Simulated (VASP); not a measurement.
Si2As, 12 atoms in the cell. The typed cell holds 12 atoms: a = 3.777 Å, b = 6.458 Å, c = 12.557 Å, α = 90.11°, β = 89.37°, γ = 90.00°. 

* Program: VASP 6.6.1
* Task: single point
* Functional: PBE
* Potentials or basis: VASP PAW PBE potentials, release 64 (Si, As)
* Cutoff: 500 eV
* k mesh: 4 × 2 × 1
* Occupations: gaussian, width 0.1 eV
* Spin: no spin polarisation
* Dipole correction: no
* Further INCAR settings: ALGO = Normal; EDIFF = 1e-06; NBANDS = 38

Potentials or basis: VASP PAW PBE potentials, release 64 (Si, As).

Launch:

```console
$ cat potpaw_PBE.64/Si/POTCAR potpaw_PBE.64/As/POTCAR > POTCAR
$ mpirun -np 1 vasp_std > vasp.out
```

Hardware: 1 thread of Intel Xeon 8481C (shared host).

Q: Estimate the wall time of this run.

A: It took 3.5 min on 1 thread of Intel Xeon 8481C, with other jobs on the host, peak memory 0.36 GiB. Counts: scf iterations 17, k points 6.
